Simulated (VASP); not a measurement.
# CaO (Fm-3m) in VASP: notebook, part 2 of 2

VASP 6.6.1. Earlier steps stand in the parts before.

## 6. Relaxation of cell and atoms, PBE+D3(BJ), target pressure 75 GPa, at which the enthalpy is minimised

This run uses another cell than the first one, of 9.87 Å³/atom.

Input file INCAR:

```
SYSTEM = CaO
  ALGO = Normal
  EDIFF = 1E-7
  EDIFFG = -0.004
  ENCUT = 600
  GGA = PE
  GGA_COMPAT = .FALSE.
  IBRION = 2
  ISIF = 3
  ISMEAR = 0
  IVDW = 12
  LASPH = .TRUE.
  LCHARG = .FALSE.
  LREAL = .FALSE.
  LWAVE = .FALSE.
  NELM = 120
  NELMIN = 4
  NSW = 70
  PREC = Accurate
  PSTRESS = 750.0
  SIGMA = 0.02
```

Input file KPOINTS:

```
k-points
0
G
  14 14 14
  0 0 0
```

Input file POSCAR:

```
CaO
1.0
    0.0000000000      2.1448067423      2.1448067423
    2.1448067423      0.0000000000      2.1448067423
    2.1448067423      2.1448067423      0.0000000000
Ca O
1 1
Direct
    0.0000000000      0.0000000000      0.0000000000
    0.5000000000      0.5000000000      0.5000000000
```

Potentials or basis: VASP PAW PBE potentials, release 64 (Ca_sv, O).

Command:

```bash
> cat potpaw_PBE.64/Ca_sv/POTCAR potpaw_PBE.64/O/POTCAR > POTCAR
> mpirun -np 1 vasp_std > vasp.out
```

OUTCAR:

```text
SYSTEM = CaO
   EDIFF = 1E-7
   EDIFFG = -0.004
   ENCUT = 600
   GGA = PE
   IBRION = 2
   ISIF = 3
   ISMEAR = 0
   IVDW = 12
   LASPH = .TRUE.
   LREAL = .FALSE.
   NELM = 120
   NELMIN = 4
   NSW = 70
   PREC = Accurate
   PSTRESS = 750.0
 IVDW          = 12

 ion  position               nearest neighbor table
   1  0.000  0.000  0.000-   2 2.14   2 2.14   2 2.14   2 2.14   2 2.14   2 2.14
   2  0.500  0.500  0.500-   1 2.14   1 2.14   1 2.14   1 2.14   1 2.14   1 2.14

  LATTYP: Found a face centered cubic cell.
 ALAT       =     4.2896134846

  Lattice vectors:

 A1 = (   0.0000000000,   2.1448067423,   2.1448067423)
 A2 = (   2.1448067423,   0.0000000000,   2.1448067423)
 A3 = (   2.1448067423,   2.1448067423,   0.0000000000)

Analysis of symmetry for initial positions (statically):
=====================================================================
 Subroutine PRICEL returns:
 Original cell was already a primitive cell.

 Routine SETGRP: Setting up the symmetry group for a
 face centered cubic supercell.

 Subroutine GETGRP returns: Found 48 space group operations
 (whereof 48 operations were pure point group operations)
 out of a pool of 48 trial point group operations.

The static configuration has the point symmetry O_h .

Analysis of symmetry for dynamics (positions and initial velocities):
[... 154 lines left out ...]
 Free energy of the ion-electron system (eV)
  ---------------------------------------------------
  ext. energy  EPLUGINS =         0.00000000
  ---------------------------------------------------
  free energy    TOTEN  =       -11.16582142 eV

  energy without entropy =      -11.16582142  energy(sigma->0) =      -11.16582142

------------------------ aborting loop because EDIFF is reached ----------------------------------------

 Edisp (eV)   -0.77660

 E8    (eV) :    -0.3501
[... 75 lines left out ...]
--------------------------------------- Ionic step        3  -------------------------------------------

 number of electron      15.9999999 magnetization

 Free energy of the ion-electron system (eV)
  ---------------------------------------------------
  ext. energy  EPLUGINS =         0.00000000
  ---------------------------------------------------
  free energy    TOTEN  =       -11.22525968 eV

  energy without entropy =      -11.22525968  energy(sigma->0) =      -11.22525968

 E-fermi :   4.7675     XC(G=0): -12.2304

 val. band max:        4.6719016762   @ k =   0.0000   0.0000   0.0000
 cond. band min:       7.8731568246   @ k =   0.5000   0.5000   0.0000
 fundamental gap:      3.2012551484
 Fermi energy:         4.7675212874

 k-point     1 :       0.0000    0.0000    0.0000
  band No.  band energies     occupation
      1     -31.9487      2.00000
      2     -12.2015      2.00000
      3     -12.2015      2.00000
      4     -12.2015      2.00000
      5     -11.4837      2.00000
      6       4.6719      2.00000
      7       4.6719      2.00000
      8       4.6719      2.00000
      9      11.5137      0.00000
     10      11.5137      0.00000
     11      11.5137      0.00000
     12      12.6931      0.00000
[... 331 lines left out ...]
 k-point    24 :       0.2857    0.1429    0.0000
  band No.  band energies     occupation
      1     -31.6982      2.00000
      2     -14.3725      2.00000
      3     -12.4287      2.00000
      4     -12.3885      2.00000
      5      -9.4807      2.00000
      6       2.3715      2.00000
      7       3.8254      2.00000
      8       3.9978      2.00000
      9      10.4015      0.00000
     10      13.7216      0.00000
     11      13.9066      0.00000
     12      14.6010      0.00000

 [... further k-points ...]

------------------------ aborting loop because EDIFF is reached ----------------------------------------

 Edisp (eV)   -0.77189

 E8    (eV) :    -0.3480
[... 29 lines left out ...]
  energy  without entropy=      -11.9971543292  energy(sigma->0) =      -11.99715433

  enthalpy is  TOTEN    =        -2.7059408310 eV   P V=        9.2912134982

 reached required accuracy - stopping structural energy minimisation
```

OSZICAR:

```text
N       E                     dE             d eps       ncg     rms          rms(c)
DAV:   1     0.145992338881E+03    0.14599E+03   -0.98981E+03  2496   0.160E+03
DAV:   2    -0.660442102722E+01   -0.15260E+03   -0.14334E+03  2844   0.379E+02
DAV:   3    -0.129203653886E+02   -0.63159E+01   -0.62704E+01  3028   0.814E+01
[... 34 lines left out ...]
DAV:   4    -0.112250062873E+02    0.59057E-04   -0.21665E-03  3908   0.430E-01    0.535E-02
DAV:   5    -0.112250204124E+02   -0.14125E-04   -0.25628E-05  2972   0.604E-02    0.519E-02
DAV:   6    -0.112252555657E+02   -0.23515E-03   -0.32674E-04  4040   0.130E-01    0.944E-03
DAV:   7    -0.112252599625E+02   -0.43967E-05   -0.60666E-06  3980   0.247E-02    0.365E-03
DAV:   8    -0.112252595918E+02    0.37069E-06   -0.11243E-06  3560   0.653E-03    0.114E-03
DAV:   9    -0.112252596829E+02   -0.91076E-07   -0.28223E-08  1500   0.252E-03
   3 F= -.27059408E+01 E0= -.27059408E+01  d E =-.817561E-03
```

CONTCAR:

```text
CaO
   1.00000000000000
     0.0000000000000000    2.1489711625789765    2.1489711625789765
     2.1489711625789765    0.0000000000000000    2.1489711625789765
     2.1489711625789765    2.1489711625789765    0.0000000000000000
  Ca              O
     1     1
Direct
     0.0000000000000000    0.0000000000000000    0.0000000000000000
     0.5000000000000000    0.5000000000000000    0.5000000000000000

  0.00000000E+00  0.00000000E+00  0.00000000E+00
  0.00000000E+00  0.00000000E+00  0.00000000E+00
```

Wall time 60 s (1 thread of Intel Xeon (Emerald Rapids), shared host); peak memory 0.18 GiB.

Results:

```
Free energy                                                : -11.9972 eV
Relaxed volume                                             : 9.92 Å³/atom
Relaxed cell                                               : a = 3.039 Å, b = 3.039 Å, c = 3.039 Å, α = 60.00°, β = 60.00°, γ = 60.00°
Space group after relaxing (to 0.1 Å)                      : Fm-3m (No. 225)
Energy change on relaxing (the run minimises the enthalpy) : -27.4 meV/atom
Ionic steps                                                : 3
Pressure after relaxing                                    : 75.0 GPa
Band gap on the k mesh                                     : 3.20 eV (least direct gap 3.36 eV)
Dispersion energy per atom                                 : -0.386 eV
```

Step by step:
```csv
step,energy change (eV),largest force (eV/Å),pressure (GPa),volume (Å³)
1,0.0000,0.0000,77.30,19.73
2,-0.1867,0.0000,69.38,20.14
3,-0.0547,0.0000,75.00,19.85
```

Final structure:
```
Ca O
1.0
     0.00000    2.14897    2.14897
     2.14897    0.00000    2.14897
     2.14897    2.14897    0.00000
Ca O
1 1
Cartesian
  0.0000 0.0000 0.0000
  2.1490 2.1490 2.1490
```

Caveat: the cell is relaxed towards a set pressure, so the run minimises the enthalpy, not the energy. A k mesh can miss the band edges.

## 7. The runs side by side

| task | cell | k mesh | gap on the mesh (eV) | pressure (GPa) |
| --- | --- | --- | --- | --- |
| relaxation of cell and atoms | relaxed to 50 GPa from a = 3.107 Å, angles 60.0°, 2 atoms | 10 × 10 × 10 | 3.36 | 50.0 |
| single point | a = 3.185 Å, angles 60.0°, 2 atoms | 14 × 14 × 14 | 3.47 | 31.3 |
| relaxation of cell and atoms | relaxed to 100 GPa from a = 2.976 Å, angles 60.0°, 2 atoms | 14 × 14 × 14 | 3.05 | 100.0 |
| single point | a = 3.107 Å, angles 60.0°, 2 atoms | 10 × 10 × 10 | 3.35 | 51.7 |
| relaxation of cell and atoms | relaxed to 75 GPa from a = 3.033 Å, angles 60.0°, 2 atoms | 14 × 14 × 14 | 3.20 | 75.0 |

Alike in all rows: level PBE+D3(BJ); potentials or basis VASP PAW PBE potentials, release 64 (Ca_sv, O); no spin polarisation; cutoff (eV) 600; smearing gaussian 0.02 eV.

Caveats: the cell is relaxed towards a set pressure, so the run minimises the enthalpy, not the energy (at least some runs); the cell stands under pressure (at least some runs).

Total energies depend on the potentials used, so only differences within one code and one set of settings carry meaning.
